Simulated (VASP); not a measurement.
# Si6O11 (a cell with a defect) in VASP: a series of runs, part 2 of 2

VASP 6.6.1.

### Step 4. Single point, LDA

Input file INCAR:

```
PREC     = Accurate       # precision mode
ENCUT    = 520            # plane-wave cutoff, eV
EDIFF    = 1E-7           # SCF threshold, eV
ISMEAR   = 0              # smearing method
SIGMA    = 0.05           # smearing width, eV
LREAL    = Auto         
LASPH    = True           # aspherical terms in the spheres
NELM     = 60             # most SCF steps
ALGO     = Normal         # electronic algorithm
ISIF     = 2              # what is computed and relaxed
LWAVE    = False          # write WAVECAR
LCHARG   = True           # write CHGCAR
LELF     = True           # ELF
LVHAR    = True         
NELECT   = 88.0         
NBANDS   = 59             # bands
```

Input file KPOINTS:

```
Automatic mesh
0
Gamma
  4 4 2
```

Input file POSCAR:

```
Si6O11
1.0
   -2.4333868794      4.2147497096      0.0000000000
    0.0000000000      0.0000000000      5.3651521237
    7.3001606382      4.2147497096      0.0000000000
Si O
6 11
Direct
    0.7676536602      0.3333333333      0.2323463398
    0.2676536602      0.3333333333      0.7323463398
    0.4646926795      0.6666666667      0.0000000000
    0.9646926795      0.6666666667      0.5000000000
    0.2676536602      0.0000000000      0.2676536602
    0.7676536602      0.0000000000      0.7676536602
    0.0706884960      0.2213245393      0.2055640003
    0.5706884960      0.2213245393      0.7055640003
    0.7730017524      0.5546578727      0.3618737519
    0.2730017524      0.5546578727      0.8618737519
    0.6563097516      0.8879912060      0.9325622479
    0.1540313884      0.8161750231      0.2391292750
    0.7730017524      0.7786754607      0.6381262481
    0.6563097516      0.4453421273      0.0674377521
    0.1563097516      0.4453421273      0.5674377521
    0.5706884960      0.1120087940      0.2944359997
    0.0706884960      0.1120087940      0.7944359997
```

Potentials or basis: VASP PAW LDA potentials, release 64 (Si, O).

Command:

```sh
$ cat potpaw_LDA.64/Si/POTCAR potpaw_LDA.64/O/POTCAR > POTCAR
$ mpirun -np 1 vasp_std > vasp.out
```

OUTCAR:

```text
PREC = Accurate
   ENCUT = 520
   EDIFF = 1E-7
   ISMEAR = 0
   LREAL = Auto
   LASPH = True
   NELM = 60
   ISIF = 2
   NELECT = 88.0

 ion  position               nearest neighbor table
   1  0.768  0.333  0.232-   7 1.61  14 1.61  16 1.61   9 1.61   5 3.03   5 3.03   4 3.03   3 3.03

   2  0.268  0.333  0.732-   8 1.61  15 1.61  17 1.61  10 1.61   6 3.03   6 3.03   3 3.03   4 3.03

   3  0.465  0.667  0.000-  10 1.61  11 1.61  14 1.61   5 3.03   2 3.03   6 3.03   1 3.03
   4  0.965  0.667  0.500-  13 1.61   9 1.61  15 1.61  12 2.52   6 3.03   1 3.03   5 3.03   2 3.03

   5  0.268  0.000  0.268-  12 1.16  16 1.61   7 1.61   3 3.03   1 3.03   1 3.03   4 3.03
   6  0.768  0.000  0.768-  17 1.61  11 1.61   8 1.61  13 1.61   4 3.03   2 3.03   2 3.03   3 3.03
[... 1433 lines left out ...]
  in kB     -167.8791659    -32.8192022    233.2912916     -5.1195166    196.6719360    -26.1768785
  external PRESSURE =      10.8643078 kB  Pullay stress =       0.0000000 kB

 VOLUME and BASIS-vectors are now :
 -----------------------------------------------------------------------------
  energy-cutoff  :      520.00
  volume of cell :      220.10
      direct lattice vectors                 reciprocal lattice vectors
    -2.433386879  4.214749710  0.000000000    -0.102737465  0.177946510  0.000000000
     0.000000000  0.000000000  5.365152124     0.000000000  0.000000000  0.186388005
     7.300160638  4.214749710  0.000000000     0.102737465  0.059315503  0.000000000

 POSITION                                       TOTAL-FORCE (eV/Angst)
 -----------------------------------------------------------------------------------
     -0.17183      4.21475      1.78838        -0.351904      0.851837      0.165094
      4.69494      4.21475      1.78838         0.576482      0.982940     -0.891377
     -1.13078      1.95856      3.57677        -3.132227     -0.058027     -1.830961
      1.30261      6.17331      3.57677         1.502680     -1.945436     -3.789253
      1.30261      2.25619      0.00000        -4.683342     26.480616     49.299100
      3.73600      6.47094      0.00000         0.213448      0.189548      1.915230
[... 9 lines left out ...]
      0.76072      3.64628      0.60094         0.870248     -0.733365     -1.412398
      5.62750      3.64628      0.60094        -0.193547     -0.136868     -0.199981
 -----------------------------------------------------------------------------------
    total drift:                               -0.001219     -0.018020     -0.015447

  FREE ENERGIE OF THE ION-ELECTRON SYSTEM (eV)
  ---------------------------------------------------
  free  energy   TOTEN  =      -137.6348939182 eV

  energy  without entropy=     -137.6348939182  energy(sigma->0) =     -137.63489392
```

OSZICAR:

```text
N       E                     dE             d eps       ncg     rms          rms(c)
DAV:   1     0.524970412874E+03    0.52497E+03   -0.46084E+04  2368   0.137E+03
DAV:   2    -0.118392673172E+03   -0.64336E+03   -0.62617E+03  2856   0.317E+02
DAV:   3    -0.159979774709E+03   -0.41587E+02   -0.41374E+02  2840   0.860E+01
DAV:   4    -0.160509275117E+03   -0.52950E+00   -0.52851E+00  2992   0.106E+01
DAV:   5    -0.160517710172E+03   -0.84351E-02   -0.84304E-02  2952   0.128E+00    0.381E+01
DAV:   6    -0.138669968947E+03    0.21848E+02   -0.77056E+01  2664   0.362E+01    0.197E+01
DAV:   7    -0.137953607708E+03    0.71636E+00   -0.30739E+00  2840   0.782E+00    0.667E+00
DAV:   8    -0.137687430702E+03    0.26618E+00   -0.30411E-01  2960   0.288E+00    0.309E+00
DAV:   9    -0.137635231482E+03    0.52199E-01   -0.77715E-02  2832   0.154E+00    0.521E-01
DAV:  10    -0.137634872943E+03    0.35854E-03   -0.10977E-02  2928   0.583E-01    0.310E-01
DAV:  11    -0.137634867654E+03    0.52897E-05   -0.13689E-03  2960   0.197E-01    0.163E-01
DAV:  12    -0.137634884573E+03   -0.16919E-04   -0.45309E-04  2952   0.122E-01    0.661E-02
DAV:  13    -0.137634893796E+03   -0.92228E-05   -0.53775E-05  2992   0.516E-02    0.226E-02
DAV:  14    -0.137634893937E+03   -0.14129E-06   -0.17544E-05  2960   0.237E-02    0.786E-03
DAV:  15    -0.137634893956E+03   -0.18979E-07   -0.30821E-06  3096   0.134E-02    0.462E-03
DAV:  16    -0.137634893918E+03    0.37609E-07   -0.93394E-07  2960   0.566E-03
   1 F= -.13763489E+03 E0= -.13763489E+03  d E =-.779900E-19
```

Run time: 6.9 min. Hardware: 1 thread of Intel Xeon Platinum 8375C at 2.90GHz (Ice Lake), shared host; peak memory 0.32 GiB.

Results:

| Item | Value |
| --- | --- |
| Free energy | -137.6349 eV |
| Largest force | 56.157 eV/Å |

Forces in eV/Å, atoms in the order of the input:
```
Si   -0.352   0.852   0.165
Si    0.576   0.983  -0.891
Si   -3.132  -0.058  -1.831
Si    1.503  -1.945  -3.789
Si   -4.683  26.481  49.299
Si    0.213   0.190   1.915
O     0.310   0.444   1.415
O    -0.095  -0.155  -0.014
O     0.835   0.462   0.827
O     1.327   0.685   1.346
O     2.220  -0.196  -0.692
O     2.930 -25.293 -48.703
O    -1.850   0.107   0.022
O     0.706  -0.928   1.095
O    -1.186  -0.756   1.449
O     0.870  -0.733  -1.412
O    -0.194  -0.137  -0.200
```

Caveat: the cell carries a net charge on a neutralising background, which shifts energy and pressure; the cell differs from its parent crystal (atoms taken out, atom 12 moved 0.375 of the way to it and -0.375 Å across, host rigid); the cell is charged against a uniform background, so pressure and absolute levels hang on convention; atoms lie so close that the PAW spheres overlap strongly, which falsifies energies and pressures.
